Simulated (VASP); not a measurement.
# MoSeS in VASP: single point with PBEsol+D4

Aim: the single point of MoSeS with PBEsol+D4.

Everything below comes from runs of VASP 6.6.1. Logs are shortened: lines on timing, memory, paths and dates and some standing lists are left out, and cuts for length are marked.

**1. The cell of the first run**

The cell holds a slab with vacuum, 3 atoms: a = 3.187 Å, b = 3.187 Å, c = 24.600 Å, α = 90.00°, β = 90.00°, γ = 120.00°.

**2. Single point, PBEsol+D4**

INCAR reads:

```
SYSTEM = MoSeS
  ALGO = Normal
  DIPOL = 0.5 0.5 0.375
  EDIFF = 1E-6
  ENCUT = 400
  GGA = PS
  GGA_COMPAT = .False.
  IDIPOL = 3
  ISIF = 2
  ISMEAR = 0
  IVDW = 13
  LASPH = .True.
  LCHARG = .True.
  LDIPOL = .True.
  LELF = .True.
  LREAL = .False.
  LVACPOTAV = .True.
  LVHAR = .True.
  LWAVE = .False.
  NBANDS = 20
  NELM = 120
  NELMDL = -8
  PREC = Accurate
  SIGMA = 0.04
```

KPOINTS reads:

```
k-points
0
Gamma
  12 12 1
  0 0 0
```

POSCAR reads:

```
MoSeS
1.0
    3.1874516748      0.0000000000      0.0000000000
   -1.5937258374      2.7604141237      0.0000000000
    0.0000000000      0.0000000000     24.6000000000
S Mo Se
1 1 1
Direct
    0.6666666667      0.3333333333      0.3106291031
    0.3333333333      0.6666666667      0.3726678685
    0.6666666667      0.3333333333      0.4417825577
```

Potentials or basis: VASP PAW PBE potentials, release 64 (S, Mo_sv, Se).

Launch:

```sh
> cat potpaw_PBE.64/S/POTCAR potpaw_PBE.64/Mo_sv/POTCAR potpaw_PBE.64/Se/POTCAR > POTCAR
> mpirun -np 1 vasp_std > vasp.out
```

OUTCAR:

```text
SYSTEM = MoSeS
   EDIFF = 1E-6
   ENCUT = 400
   GGA = PS
   ISIF = 2
   ISMEAR = 0
   IVDW = 13
   LASPH = .True.
   LREAL = .False.
   NELM = 120
   NELMDL = -8
   PREC = Accurate

 ion  position               nearest neighbor table
   1  0.667  0.333  0.311-   2 2.39   2 2.39   2 2.39
   2  0.333  0.667  0.373-   1 2.39   1 2.39   1 2.39   3 2.51   3 2.51   3 2.51
   3  0.667  0.333  0.442-   2 2.51   2 2.51   2 2.51

  LATTYP: Found a hexagonal cell.
 ALAT       =     3.1874516748
 C/A-ratio  =     7.7177640667

  Lattice vectors:

 A1 = (   3.1874516748,   0.0000000000,   0.0000000000)
 A2 = (  -1.5937258374,   2.7604141237,   0.0000000000)
 A3 = (   0.0000000000,   0.0000000000,  24.6000000000)

Analysis of symmetry for initial positions (statically):
=====================================================================
 Subroutine PRICEL returns:
 Original cell was already a primitive cell.

 Routine SETGRP: Setting up the symmetry group for a
 hexagonal supercell.

 Subroutine GETGRP returns: Found  6 space group operations
 (whereof  6 operations were pure point group operations)
 out of a pool of 24 trial point group operations.

The static configuration has the point symmetry C_3v.

Analysis of symmetry for dynamics (positions and initial velocities):
=====================================================================
 Subroutine PRICEL returns:
 Original cell was already a primitive cell.

 Routine SETGRP: Setting up the symmetry group for a
 hexagonal supercell.

 Subroutine GETGRP returns: Found  6 space group operations
 (whereof  6 operations were pure point group operations)
 out of a pool of 24 trial point group operations.

The dynamic configuration has the point symmetry C_3v.

 Subroutine INISYM returns: Found  6 space group operations
 (whereof  6 operations are pure point group operations),
 and found     1 'primitive' translations

----------------------------------------------------------------------------------------

                                     Primitive cell

  volume of cell :     216.4477

  direct lattice vectors                    reciprocal lattice vectors
     3.187451675  0.000000000  0.000000000     0.313730247  0.181132242  0.000000000
    -1.593725837  2.760414124  0.000000000     0.000000000  0.362264485  0.000000000
     0.000000000  0.000000000 24.600000000     0.000000000  0.000000000  0.040650407

  length of vectors
     3.187451675  3.187451675 24.600000000     0.362264485  0.362264485  0.040650407

  position of ions in fractional coordinates (direct lattice)
     0.666666667  0.333333333  0.310629103
     0.333333333  0.666666667  0.372667869
     0.666666667  0.333333333  0.441782558

  ion indices of the primitive-cell ions
   primitive index   ion index
                 1           1
                 2           2
                 3           3

----------------------------------------------------------------------------------------

 KPOINTS: k-points

Automatic generation of k-mesh.
 Grid dimensions read from file:
 generate k-points for:   12   12    1

 Generating k-lattice:

  Cartesian coordinates                     Fractional coordinates (reciprocal lattice)
     0.026144187  0.015094354  0.000000000     0.083333333  0.000000000  0.000000000
     0.000000000  0.030188707  0.000000000     0.000000000  0.083333333  0.000000000
     0.000000000  0.000000000  0.040650407     0.000000000  0.000000000  1.000000000

  Length of vectors
     0.030188707  0.030188707  0.040650407

  Shift w.r.t. Gamma in fractional coordinates (k-lattice)
     0.000000000  0.000000000  0.000000000

 Subroutine IBZKPT returns following result:
 ===========================================

 Found     19 irreducible k-points:

 Following reciprocal coordinates:
            Coordinates               Weight
  0.000000  0.000000  0.000000      1.000000
  0.083333 -0.000000  0.000000      6.000000
  0.166667 -0.000000  0.000000      6.000000
  0.250000  0.000000  0.000000      6.000000
  0.333333  0.000000  0.000000      6.000000
  0.416667  0.000000  0.000000      6.000000
[... 11 lines left out ...]
  0.333333  0.250000  0.000000     12.000000
  0.333333  0.333333  0.000000      2.000000
   k-points           NKPTS =     19   k-points in BZ     NKDIM =     19   number of bands    NBANDS=     20
   number of dos      NEDOS =    301   number of ions     NIONS =      3
   total plane-waves  NPLWV =  92160
   dimension x,y,z NGX =    24 NGY =   24 NGZ =  160
   dimension x,y,z NGXF=    48 NGYF=   48 NGZF=  320
   ions per type =               1   1   1
   NGX,Y,Z   is equivalent  to a cutoff of  12.52, 12.52, 10.81 a.u.
   NGXF,Y,Z  is equivalent  to a cutoff of  25.04, 25.04, 21.63 a.u.
 SYSTEM =  MoSeS
   PREC   = accura    normal or accurate (medium, high low for compatibility)
   ISTART =      0    job   : 0-new  1-cont  2-samecut
   ICHARG =      2    charge: 1-file 2-atom 10-const
   ISPIN  =      1    spin polarized calculation?
   LNONCOLLINEAR =      F non collinear calculations
   LSORBIT =      F    spin-orbit coupling
   LASPH  =      T    aspherical Exc in radial PAW
   ENCUT  =  400.0 eV  29.40 Ry    5.42 a.u.   5.20  5.20 40.12*2*pi/ulx,y,z
   NELM   =    120;   NELMIN=  2; NELMDL= -8     # of ELM steps
   EDIFF  = 0.1E-05   stopping-criterion for ELM
   LREAL  =      F    real-space projection
   EDIFFG = 0.1E-04   stopping-criterion for IOM
   NSW    =      0    number of steps for IOM
   IBRION =     -1    ionic relax: 0-MD 1-quasi-New 2-CG
   NFREE  =      0    steps in history (QN), initial steepest desc. (CG)
   ISIF   =      2    stress and relaxation
   ISYM   =      2    0-nonsym 1-usesym 2-fastsym
   POTIM  = 0.5000    time-step for ionic-motion
   TEBEG  =    0.0;   TEEND  =   0.0 temperature during run
   PSTRESS=    0.0 pullay stress
   NELECT =      26.0000    total number of electrons
   NUPDOWN=      -1.0000    fix difference up-down
   EMIN   =  10.00;   EMAX   =-10.00  energy-range for DOS
   EFERMI =   0.00;   METHOD = LEGACY
   ISMEAR =     0;   SIGMA  =   0.04  broadening in eV -4-tet -1-fermi 0-gaus
   EFERMI_NEDOS =   21; number of points for ismear=-14 and -15
   IALGO  =     38    algorithm
   IMIX   =      4    mixing-type and parameters
     AMIX     =   0.40;   BMIX     =  1.00
     AMIX_MAG =   1.60;   BMIX_MAG =  1.00
  volume/ion in A,a.u.               =      72.15       486.89
  Fermi-wavevector in a.u.,A,eV,Ry     =   0.807759  1.526443  8.877449  0.652474
  Thomas-Fermi vector in A             =   1.916438
   LORBIT       =      0    0 simple, 1 ext, 2 COOP (PROOUT), +10 PAW based schemes
   GGA     = PS    functional components
   LHFCALC =     F    Hartree Fock is set to
   AEXX    =    0.0000 exact exchange contribution
   IVDW    =    13    specifies the selected vdW correction
   LEPSILON=     F    determine dielectric tensor
   LRPA    =     F    only Hartree local field effects (RPA)
 non-spin polarized calculation
 Gauss-broadening in eV      SIGMA  =   0.04
  energy-cutoff  :      400.00
  volume of cell :      216.45
 maximum number of plane-waves:      3961
 NGX is ok and might be reduce to    24
   NGX = 11   NGY = 11   NGZ = 81

 dipolmoment           0.000000      0.000000      0.000020 electrons x Angstroem

 number of electron      25.9999999 magnetization

 dipolmoment           0.000000      0.000000     -0.034421 electrons x Angstroem

 Free energy of the ion-electron system (eV)
  ---------------------------------------------------
  ext. energy  EPLUGINS =         0.00000000
  ---------------------------------------------------
  free energy    TOTEN  =       -22.47726984 eV

  energy without entropy =      -22.47726984  energy(sigma->0) =      -22.47726984

 E-fermi :  -2.3277     XC(G=0):  -3.2462

 val. band max:       -2.5082004231   @ k =   0.3333   0.3333   0.0000
 cond. band min:      -0.7672069167   @ k =   0.1667   0.1667   0.0000
 fundamental gap:      1.7409935064
 Fermi energy:        -2.3276510802

 k-point     1 :       0.0000    0.0000    0.0000
  band No.  band energies     occupation
      1     -63.1507      2.00000
      2     -37.3816      2.00000
      3     -37.1209      2.00000
      4     -37.1209      2.00000
      5     -16.9355      2.00000
      6     -15.5565      2.00000
[... 12 lines left out ...]
     19       3.1420      0.00000
     20       3.1533      0.00000

 k-point     2 :       0.0833   -0.0000    0.0000
  band No.  band energies     occupation
      1     -63.1482      2.00000
      2     -37.3763      2.00000
      3     -37.1464      2.00000
      4     -37.1266      2.00000
      5     -16.8289      2.00000
      6     -15.5037      2.00000
[... 12 lines left out ...]
     19       3.2908      0.00000
     20       3.3234      0.00000

 k-point     3 :       0.1667   -0.0000    0.0000
  band No.  band energies     occupation
      1     -63.1414      2.00000
      2     -37.3620      2.00000
      3     -37.2161      2.00000
      4     -37.1425      2.00000
      5     -16.5238      2.00000
      6     -15.3534      2.00000
[... 12 lines left out ...]
     19       3.6960      0.00000
     20       3.7388      0.00000

 k-point     4 :       0.2500    0.0000    0.0000
  band No.  band energies     occupation
      1     -63.1320      2.00000
      2     -37.3425      2.00000
      3     -37.3102      2.00000
      4     -37.1641      2.00000
      5     -16.0658      2.00000
      6     -15.1311      2.00000
[... 314 lines left out ...]
 k-point    18 :       0.3333    0.2500    0.0000
  band No.  band energies     occupation
      1     -63.1096      2.00000
      2     -37.4301      2.00000
      3     -37.3154      2.00000
      4     -37.2961      2.00000
      5     -14.7141      2.00000
      6     -14.4452      2.00000
[... 12 lines left out ...]
     19       5.4701      0.00000
     20       6.5797      0.00000

 k-point    19 :       0.3333    0.3333    0.0000
  band No.  band energies     occupation
      1     -63.1084      2.00000
      2     -37.4021      2.00000
      3     -37.3587      2.00000
      4     -37.2935      2.00000
      5     -14.6301      2.00000
      6     -14.3899      2.00000
[... 12 lines left out ...]
     19       4.6809      0.00000
     20       6.9556      0.00000

------------------------ aborting loop because EDIFF is reached ----------------------------------------

  DFT-D4 for vdW energy calculation

  Edisp (eV):   -0.54090

  FORCE on cell =-STRESS in cart. coord.  units (eV):
  Direction    XX          YY          ZZ          XY          YZ          ZX
  --------------------------------------------------------------------------------------
  -------------------------------------------------------------------------------------
  Total      -0.07897    -0.07897     0.02227     0.00000     0.00000     0.00000
  in kB      -0.58454    -0.58454     0.16483     0.00000     0.00000     0.00000
  external pressure =       -0.33 kB  Pullay stress =        0.00 kB

 VOLUME and BASIS-vectors are now :
 -----------------------------------------------------------------------------
  energy-cutoff  :      400.00
  volume of cell :      216.45
      direct lattice vectors                 reciprocal lattice vectors
     3.187451675  0.000000000  0.000000000     0.313730247  0.181132242  0.000000000
    -1.593725837  2.760414124  0.000000000     0.000000000  0.362264485  0.000000000
     0.000000000  0.000000000 24.600000000     0.000000000  0.000000000  0.040650407

 POSITION                                       TOTAL-FORCE (eV/Angst)
 -----------------------------------------------------------------------------------
      1.59373      0.92014      7.64148        -0.000000     -0.000000     -0.023842
     -0.00000      1.84028      9.16763         0.000000      0.000000     -0.030633
      1.59373      0.92014     10.86785        -0.000000      0.000000      0.054475
 -----------------------------------------------------------------------------------
    total drift:                                0.000000     -0.000000     -0.000095

  FREE ENERGIE OF THE ION-ELECTRON SYSTEM (eV)
  ---------------------------------------------------
  free  energy   TOTEN  =       -23.0181681978 eV

  energy  without entropy=      -23.0181681978  energy(sigma->0) =      -23.01816820

 vacuum level on the upper side and lower side of the slab         2.792         3.500
```

It took 2.8 min on 1 thread of Intel Xeon 8481C, shared host; peak memory 0.29 GiB.

What came out:

| Item | Value |
| --- | --- |
| Free energy | -23.0182 eV |
| Largest force | 0.054 eV/Å |
| Band gap on the k mesh | 1.74 eV (least direct gap 1.76 eV) |
| Dispersion energy per atom | -0.180 eV |

Forces on the atoms (eV/Å):
```
S    0.000  0.000 -0.024
Mo   0.000  0.000 -0.031
Se   0.000  0.000  0.054
```

Caveat: the PAW data sets were made with another functional, which shifts forces and pressure a little.
